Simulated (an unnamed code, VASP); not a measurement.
Ni: VASP beside the unnamed code

The input INCAR:

```
ALGO = Normal
EDIFF = 1E-6
ENCUT = 520
GGA = PS
ISIF = 2
ISMEAR = -1
ISPIN = 2
LASPH = True
LCHARG = False
LMAXMIX = 4
LORBIT = 11
LREAL = False
LWAVE = False
MAGMOM = 0.671 0.671
NBANDS = 21
NELM = 150
PREC = Accurate
SIGMA = 0.05
```

KPOINTS

```
k-points
0
Gamma
  17 17 9
```

The input POSCAR:

```
Ni
1.0
    2.4476145418      0.0000000000      0.0000000000
   -1.2238072709      2.1196963718      0.0000000000
    0.0000000000      0.0000000000      4.0142547289
Ni
2
Direct
    0.3333333333      0.6666666667      0.2500000000
    0.6666666667      0.3333333333      0.7500000000
```

Input for the unnamed code:

```yaml
crystal:
  lattice:
    - [2.4476145418, 0.0, 0.0]
    - [-1.2238072709, 2.1196963718, 0.0]
    - [0.0, 0.0, 4.0142547289]
  atoms:
    - { symbol: Ni, position: [0.3333333333, 0.6666666667, 0.25], spin: 0.671 }
    - { symbol: Ni, position: [0.6666666667, 0.3333333333, 0.75], spin: 0.671 }
hamiltonian:
  xc: pbesol
  pseudopotentials:
    kind: paw
    paw:
      Ni: "pseudopotentials/Ni.paw"
basis:
  ecutwfc: 420
  fft_grid_basis: typed
kpoints:
  mp_grid: { grid: [17, 17, 9], shift: [0, 0, 0] }
magnetization:
  spin_polarized: true
scf:
  occupations: { method: fermi_dirac, width: 0.05 }
  lower_state_search: "off"
output:
  stress: true
```

Alike in both runs: task single point; functional PBEsol; k mesh 17 × 17 × 9; occupations fermi-dirac, width 0.05 eV; collinear spin.

|  | VASP | unnamed code |
| --- | --- | --- |
| version | VASP 6.6.1 | unnamed code |
| potentials or method | VASP PAW PBE potentials, release 64 (Ni) | plane waves (420 eV) with PAW, scalar-relativistic |
| plane-wave cutoff (eV) | 520 | 420 |
| valence electrons in the cell | 20 | 36 |

```csv
,VASP,unnamed code,unnamed code less VASP
pressure (GPa),-0.1,0.1,+0.18
net moment per atom (μB),0.63,0.65,+0.011
size of the moment on the site where the two differ most (μB),0.64,0.68,+0.040
```

VASP's potentials were made for PBE, not for PBEsol, and the unnamed code warns of the same on its side. Site moments also hang on the region over which each program counts them. With one functional, cell and mesh, what is left measures potentials, basis and numerics. VASP's potentials hold 20 valence electrons a cell and the unnamed code's 36, so a difference there can come from the potentials and not from the codes.
